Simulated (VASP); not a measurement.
Runs of VASP 6.6.1 on La3Y2F. The structure is that of space group P6/mmm (No. 191), or close to it. The cells are those of the table. The cell was generated, and may not be a known phase.

```csv
task,cell,k mesh,cutoff (eV),gap on the mesh (eV),pressure (GPa),relaxed volume (Å³/atom)
relaxation of cell and atoms,"relaxed from a = 6.613, b = 6.613, c = 3.881 Å, angles 90.0, 90.0, 120.0°, 6 atoms",3 × 3 × 4,600,none,0.0,(a)
single point,"a = 6.409, b = 6.409, c = 6.092 Å, angles 90.0, 90.0, 120.0°, 6 atoms",3 × 3 × 4,520,none,0.0,-
relaxation of cell and atoms,"relaxed from a = 6.409, b = 6.409, c = 6.092 Å, angles 90.0, 90.0, 120.0°, 6 atoms",6 × 6 × 6,600,none,0.0,37.41
single point,"a = 6.613, b = 6.613, c = 3.881 Å, angles 90.0, 90.0, 120.0°, 6 atoms",3 × 3 × 4,520,none,22.2,-
single point,"a = 6.556, b = 6.556, c = 6.041 Å, angles 90.0, 90.0, 120.0°, 6 atoms",6 × 6 × 6,520,none,0.0,-
```

Alike in all rows: level PBE; potentials or basis VASP PAW PBE potentials, release 64 (La, Y_sv, F); no spin polarisation; smearing gaussian 0.1 eV.

Q: Fill in the values left out.

A: (a) 36.04.

Caveats: some runs use coarse meshes; spin-orbit coupling is left out, which moves the levels of the heavy elements; the volume moved by over 15 % at a fixed basis, so the end points are rough (at least some runs).

A k mesh can miss the band edges, and the runs leave out spin-orbit coupling on La, Y.

A gap of «none» marks levels without a gap at the run's occupations.

Wall-clock times with 6 atoms in the input: PBE single point (3 runs), 2.3 to 11 min each; PBE cell relaxation (2 runs), 44 to 62 min each. They ran on one MPI rank of Intel Xeon Platinum 8259CL (Skylake/Cascade Lake). Launch command: `mpirun -np 1 vasp_std > vasp.out`. Each time covers all that its run computed. The hosts were shared with other jobs.
